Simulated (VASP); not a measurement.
# Co (P6_3/mmc) in VASP: electric field gradients with PBE

Aim: the electric field gradients of Co with PBE.

Everything below comes from runs of VASP 6.6.1. Logs are shortened: lines on timing, memory, paths and dates and some standing lists are left out, and cuts for length are marked.

## Step 1: The cell of the first run

The structure is hexagonal, space group P6_3/mmc (No. 194). Conventional cell: a = 2.519 Å, b = 2.519 Å, c = 4.009 Å, α = 90.00°, β = 90.00°, γ = 120.00°. Within 3.3 Å of Co (site symmetry -6m2) lie 12 Co at 2.48 to 2.52 Å.

## Step 2: Electric field gradients, PBE, collinear spin, ferromagnetic start (zz strain of -2 %)

Contents of INCAR:

```
SYSTEM = Co
  ALGO = Normal
  EDIFF = 1E-8
  ENCUT = 520
  GGA = PE
  GGA_COMPAT = .FALSE.
  ISIF = 2
  ISMEAR = -1
  ISPIN = 2
  LASPH = .TRUE.
  LCHARG = .FALSE.
  LEFG = .TRUE.
  LMAXMIX = 4
  LORBIT = 11
  LREAL = .FALSE.
  LWAVE = .FALSE.
  MAGMOM = 2 2
  NBANDS = 20
  NELM = 200
  PREC = Accurate
  SIGMA = 0.05
```

Contents of KPOINTS:

```
k-points
0
G
  19 19 10
  0 0 0
```

Contents of POSCAR:

```
Co
1.0
    2.5190008694      0.0000000000      0.0000000000
   -1.2595004347      2.1815187451      0.0000000000
    0.0000000000      0.0000000000      4.0091800000
Co
2
Direct
    0.3333333333      0.6666666667      0.2500000000
    0.6666666667      0.3333333333      0.7500000000
```

Potentials or basis: VASP PAW PBE potentials, release 64 (Co).

The run is started by

```sh
> cat potpaw_PBE.64/Co/POTCAR > POTCAR
> mpirun -np 1 vasp_std > vasp.out
```

OUTCAR:

```text
SYSTEM = Co
   EDIFF = 1E-8
   ENCUT = 520
   GGA = PE
   ISIF = 2
   ISMEAR = -1
   ISPIN = 2
   LASPH = .TRUE.
   LORBIT = 11
   LREAL = .FALSE.
   NELM = 200
   PREC = Accurate

 ion  position               nearest neighbor table
   1  0.333  0.667  0.250-   2 2.48   2 2.48   2 2.48   2 2.48   2 2.48   2 2.48
   2  0.667  0.333  0.750-   1 2.48   1 2.48   1 2.48   1 2.48   1 2.48   1 2.48

  LATTYP: Found a hexagonal cell.
 ALAT       =     2.5190008694
 C/A-ratio  =     1.5915754729

  Lattice vectors:

 A1 = (   2.5190008694,   0.0000000000,   0.0000000000)
 A2 = (  -1.2595004347,   2.1815187451,   0.0000000000)
 A3 = (   0.0000000000,   0.0000000000,   4.0091800000)

Analysis of symmetry for initial positions (statically):
=====================================================================
 Subroutine PRICEL returns:
 Original cell was already a primitive cell.

 Routine SETGRP: Setting up the symmetry group for a
 hexagonal supercell.

 Subroutine GETGRP returns: Found 24 space group operations
 (whereof 12 operations were pure point group operations)
 out of a pool of 24 trial point group operations.

The static configuration has the point symmetry D_3d.
 The point group associated with its full space group is D_6h.

Analysis of symmetry for dynamics (positions and initial velocities):
=====================================================================
 Subroutine PRICEL returns:
 Original cell was already a primitive cell.

 Routine SETGRP: Setting up the symmetry group for a
 hexagonal supercell.

 Subroutine GETGRP returns: Found 24 space group operations
 (whereof 12 operations were pure point group operations)
 out of a pool of 24 trial point group operations.

The dynamic configuration has the point symmetry D_3d.
 The point group associated with its full space group is D_6h.

Analysis of structural, dynamic, and magnetic symmetry:
=====================================================================
 Subroutine PRICEL returns:
 Original cell was already a primitive cell.

 Routine SETGRP: Setting up the symmetry group for a
 hexagonal supercell.

 Subroutine GETGRP returns: Found 24 space group operations
 (whereof 12 operations were pure point group operations)
 out of a pool of 24 trial point group operations.

The overall configuration has the point symmetry D_3d.
 The point group associated with its full space group is D_6h.

 Subroutine INISYM returns: Found 24 space group operations
 (whereof 12 operations are pure point group operations),
 and found     1 'primitive' translations

----------------------------------------------------------------------------------------

                                     Primitive cell

  volume of cell :      22.0314

  direct lattice vectors                    reciprocal lattice vectors
     2.519000869  0.000000000  0.000000000     0.396982793  0.229198122  0.000000000
    -1.259500435  2.181518745  0.000000000     0.000000000  0.458396244  0.000000000
     0.000000000  0.000000000  4.009180000     0.000000000  0.000000000  0.249427564

  length of vectors
     2.519000869  2.519000869  4.009180000     0.458396244  0.458396244  0.249427564

  position of ions in fractional coordinates (direct lattice)
     0.333333333  0.666666667  0.250000000
     0.666666667  0.333333333  0.750000000

  ion indices of the primitive-cell ions
   primitive index   ion index
                 1           1
                 2           2

----------------------------------------------------------------------------------------

 KPOINTS: k-points

Automatic generation of k-mesh.
 Grid dimensions read from file:
 generate k-points for:   19   19   10

 Generating k-lattice:

  Cartesian coordinates                     Fractional coordinates (reciprocal lattice)
     0.020893831  0.012063059  0.000000000     0.052631579  0.000000000  0.000000000
     0.000000000  0.024126118  0.000000000     0.000000000  0.052631579  0.000000000
     0.000000000  0.000000000  0.024942756     0.000000000  0.000000000  0.100000000

  Length of vectors
     0.024126118  0.024126118  0.024942756
[... 60 lines left out ...]
   ISIF   =      2    stress and relaxation
   ISYM   =      2    0-nonsym 1-usesym 2-fastsym
   POTIM  = 0.5000    time-step for ionic-motion
   TEBEG  =    0.0;   TEEND  =   0.0 temperature during run
   PSTRESS=    0.0 pullay stress
   NELECT =      18.0000    total number of electrons
   NUPDOWN=      -1.0000    fix difference up-down
   EMIN   =  10.00;   EMAX   =-10.00  energy-range for DOS
   EFERMI =   0.00;   METHOD = LEGACY
   ISMEAR =    -1;   SIGMA  =   0.05  broadening in eV -4-tet -1-fermi 0-gaus
   EFERMI_NEDOS =   21; number of points for ismear=-14 and -15
   IALGO  =     38    algorithm
   IMIX   =      4    mixing-type and parameters
     AMIX     =   0.40;   BMIX     =  1.00
     AMIX_MAG =   1.60;   BMIX_MAG =  1.00
  volume/ion in A,a.u.               =      11.02        74.34
  Fermi-wavevector in a.u.,A,eV,Ry     =   1.530446  2.892124 31.868457  2.342265
  Thomas-Fermi vector in A             =   2.637928
   LORBIT       =     11    0 simple, 1 ext, 2 COOP (PROOUT), +10 PAW based schemes
   GGA     = PE    functional components
   LHFCALC =     F    Hartree Fock is set to
   AEXX    =    0.0000 exact exchange contribution
   IVDW    =     0    specifies the selected vdW correction
   LEPSILON=     F    determine dielectric tensor
   LRPA    =     F    only Hartree local field effects (RPA)
 spin polarized calculation
  energy-cutoff  :      520.00
  volume of cell :       22.03
 maximum number of plane-waves:       609
 NGX is ok and might be reduce to    20

 number of electron      17.9999993 magnetization       3.2326160

 Free energy of the ion-electron system (eV)
  ---------------------------------------------------
  ext. energy  EPLUGINS =         0.00000000
  ---------------------------------------------------
  free energy    TOTEN  =       -14.07075465 eV

  energy without entropy =      -14.05638909  energy(sigma->0) =      -14.06357187

 E-fermi :  10.0306     XC(G=0): -13.3141

 val. band max:       10.0287265505   @ k =   0.1579   0.1579   0.2000
 cond. band min:      10.0309029545   @ k =   0.1053   0.1053   0.0000
 fundamental gap:      0.0021764039
 Fermi energy:        10.0306222602

 spin component 1

 k-point     1 :       0.0000    0.0000    0.0000
  band No.  band energies     occupation
      1       1.2271      1.00000
      2       4.9982      1.00000
      3       7.4620      1.00000
      4       7.4620      1.00000
      5       7.5260      1.00000
      6       7.7829      1.00000
[... 541 lines left out ...]
     19      33.0487      0.00000
     20      34.4493      0.00000

 [... further k-points ...]

 spin component 2

 k-point     1 :       0.0000    0.0000    0.0000
  band No.  band energies     occupation
      1       1.2137      1.00000
      2       5.9633      1.00000
      3       9.1129      1.00000
      4       9.1129      1.00000
      5       9.1861      1.00000
      6       9.4908      0.99998
[... 541 lines left out ...]
     19      33.3666      0.00000
     20      34.7974      0.00000

 [... further k-points ...]

------------------------ aborting loop because EDIFF is reached ----------------------------------------

  FORCE on cell =-STRESS in cart. coord.  units (eV):
  Direction    XX          YY          ZZ          XY          YZ          ZX
  --------------------------------------------------------------------------------------
  -------------------------------------------------------------------------------------
  Total       -0.6556286     -0.6556286     -0.1136801      0.0000000     -0.0000000      0.0000000
  in kB      -47.6788391    -47.6788391     -8.2670806      0.0000000     -0.0000000      0.0000000
  external PRESSURE =     -34.5415863 kB  Pullay stress =       0.0000000 kB

 VOLUME and BASIS-vectors are now :
 -----------------------------------------------------------------------------
  energy-cutoff  :      520.00
  volume of cell :       22.03
      direct lattice vectors                 reciprocal lattice vectors
     2.519000869  0.000000000  0.000000000     0.396982793  0.229198122  0.000000000
    -1.259500435  2.181518745  0.000000000     0.000000000  0.458396244  0.000000000
     0.000000000  0.000000000  4.009180000     0.000000000  0.000000000  0.249427564

 POSITION                                       TOTAL-FORCE (eV/Angst)
 -----------------------------------------------------------------------------------
     -0.00000      1.45435      1.00229        -0.000000      0.000000      0.000000
      1.25950      0.72717      3.00688         0.000000     -0.000000      0.000000
 -----------------------------------------------------------------------------------
    total drift:                               -0.000000      0.000000     -0.000000

  FREE ENERGIE OF THE ION-ELECTRON SYSTEM (eV)
  ---------------------------------------------------
  free  energy   TOTEN  =       -14.0707546463 eV

  energy  without entropy=      -14.0563890942  energy(sigma->0) =      -14.06357187

 Electric field gradients (V/A^2)
---------------------------------------------------------------------
 ion       V_xx      V_yy      V_zz      V_xy      V_xz      V_yz
---------------------------------------------------------------------
   1       3.917     3.917    -7.834    -0.000     0.000    -0.000
   2       3.917     3.917    -7.834    -0.000    -0.000     0.000
---------------------------------------------------------------------

 Electric field gradients after diagonalization (V/A^2)
 (convention: |V_zz| > |V_xx| > |V_yy|)
----------------------------------------------------------------------
 ion       V_xx      V_yy      V_zz     asymmetry (V_yy - V_xx)/ V_zz
----------------------------------------------------------------------
   1       3.917     3.917    -7.834       0.000
   2       3.917     3.917    -7.834       0.000
----------------------------------------------------------------------

           NMR quadrupolar parameters

 Cq : quadrupolar parameter    Cq=e*Q*V_zz/h
 eta: asymmetry parameters     (V_yy - V_xx)/ V_zz
 Q  : nuclear electric quadrupole moment in mb (millibarn)
----------------------------------------------------------------------
 ion       Cq(MHz)       eta       Q (mb)
----------------------------------------------------------------------
   1      -0.019       0.000       1.000
   2      -0.019       0.000       1.000
----------------------------------------------------------------------

 total charge

# of ion       s       p       d       tot
------------------------------------------
    1        0.482   0.508   7.254   8.245
    2        0.482   0.508   7.254   8.245
--------------------------------------------------
tot          0.965   1.016  14.509  16.489

 magnetization (x)

# of ion       s       p       d       tot
------------------------------------------
    1       -0.015  -0.055   1.710   1.640
    2       -0.015  -0.055   1.710   1.640
--------------------------------------------------
tot         -0.030  -0.110   3.419   3.280
```

Wall time 4.6 min (1 thread of Oxide Virtual Turin-like, shared host); peak memory 0.22 GiB.

What came out:

```
Free energy                                           : -14.0708 eV
Pressure                                              : -3.5 GPa
Net moment                                            : 3.23 μB per cell
Site moments                                          : Co +1.64 μB
Largest electric field gradient by atom               : Co -7.8 V/Å²
Valence electrons inside the program's atomic spheres : Co 8.24
```

Levels at points of the mesh, in eV from the Fermi level:
Spin up:
| k point | band 7 | band 8 | band 9 | band 10 | band 11 | band 12 | band 13 | band 14 | band 15 | band 16 |
| --- | --- | --- | --- | --- | --- | --- | --- | --- | --- | --- |
| (0.00, 0.00, 0.00) | -2.25 | -1.97 | -1.97 | -0.83 | -0.83 | 0.13 | 6.46 | 21.65 | 23.93 | 23.93 |
| (0.00, 0.00, 0.50) | -2.65 | -2.65 | -1.14 | -1.14 | -1.14 | -1.14 | 15.28 | 15.28 | 22.38 | 22.38 |
Spin down:
```
           k point  band 4  band 5  band 6  band 7  band 8  band 9  band 10  band 11
(0.00, 0.00, 0.00)   -0.92   -0.84   -0.54   -0.54   -0.21   -0.21     0.05     1.04
(0.00, 0.00, 0.50)   -1.41   -1.00   -1.00   -1.00   -1.00    0.72     0.72     0.72
```

Electric field gradients, principal values (V/Å²):
| atom | least | middle | greatest (by size) |
| --- | --- | --- | --- |
| 1 Co | 3.917 | 3.917 | -7.834 |
| 2 Co | 3.917 | 3.917 | -7.834 |

Caveat: the cell differs from its parent crystal (zz strain of -2 %); the cell stands under tension; without QUAD_EFG the Cq values of the log hold for a quadrupole moment of 1 mb, not for the nuclei.
